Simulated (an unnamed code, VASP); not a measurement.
**Cu: VASP beside the unnamed code**

INCAR

```
PREC = Accurate ; ENCUT = 820
EDIFF = 1E-6 ; ISMEAR = -1
SIGMA = 0.05 ; LREAL = False
LASPH = True ; NELM = 120
ALGO = Normal ; ISIF = 2
LWAVE = False ; LCHARG = True
GGA = CA ; LELF = True
LVHAR = True ; NBANDS = 46
GGA_COMPAT = False
```

KPOINTS

```
Automatic mesh
0
Gamma
  12 12 4
```

File POSCAR:

```
Cu
1.0
    2.5137785214      0.0000000000      0.0000000000
   -1.2568892608      2.1769960591      0.0000000000
    0.0000000000      0.0000000000      8.2063649859
Cu
4
Direct
    0.6666666667      0.3333333333      0.7500000000
    0.0000000000      0.0000000000      0.5000000000
    0.3333333333      0.6666666667      0.2500000000
    0.0000000000      0.0000000000      0.0000000000
```

input.yaml

```yaml
crystal:
  lattice:
    - [2.5137785214, 0.0, 0.0]
    - [-1.2568892608, 2.1769960591, 0.0]
    - [0.0, 0.0, 8.2063649859]
  atoms:
    - { symbol: Cu, position: [0.6666666667, 0.3333333333, 0.75] }
    - { symbol: Cu, position: [0.0, 0.0, 0.5] }
    - { symbol: Cu, position: [0.3333333333, 0.6666666667, 0.25] }
    - { symbol: Cu, position: [0.0, 0.0, 0.0] }
hamiltonian:
  xc: lda
  pseudopotentials: { kind: paw }
kpoints:
  mp_grid: { grid: [12, 12, 4] }
scf:
  occupations: { method: fermi_dirac, width: 0.05 }
output:
  forces: true
  stress: true
  eigenvalues: true
```

Alike in both runs: task single point; functional LDA; k mesh 12 × 12 × 4; occupations fermi-dirac, width 0.05 eV; no spin polarisation.

|  | VASP | unnamed code |
| --- | --- | --- |
| version | VASP 6.6.1 | unnamed code |
| potentials or method | VASP PAW LDA potentials, release 64 (Cu_sv_GW) | unnamed-code PAW |
| plane-wave cutoff (eV) | 820 | 420 |
| valence electrons in the cell | 76 | 76 |

VASP gave:

```
gap on the k mesh at the Fermi level (eV)                     : none
pressure (GPa)                                                : -6.8
traceless stress, the component that is largest in VASP (GPa) : -0.34
```

Estimate the unnamed code's values.

gap on the k mesh at the Fermi level (eV): none; pressure (GPa): -5.2; traceless stress, the component that is largest in VASP (GPa): -0.32.

LDA's correlation is that of Perdew and Zunger in VASP and of Perdew and Wang (1992) in the unnamed code. A gap of «none» marks a metal or a gap that the smearing closes.

Run times:

|  | VASP | unnamed code |
| --- | --- | --- |
| wall time | not given | 2.8 s |
| run on | 1 core | 2 threads |
| processor | AMD EPYC 9R45 (Zen 5) | Arm Neoverse V2 |
| launch command | `mpirun -np 1 vasp_std > vasp.out` | `dft run input.yaml --threads 2 --pin off --max-ram 5632MiB --backend cpu --events-out ev --progress --plain --runs-dir out` |

Each run was timed once on a shared host, so it is rough. A time includes anything else that the run computed. The unnamed code was a development build. These times show the scale of the cost.
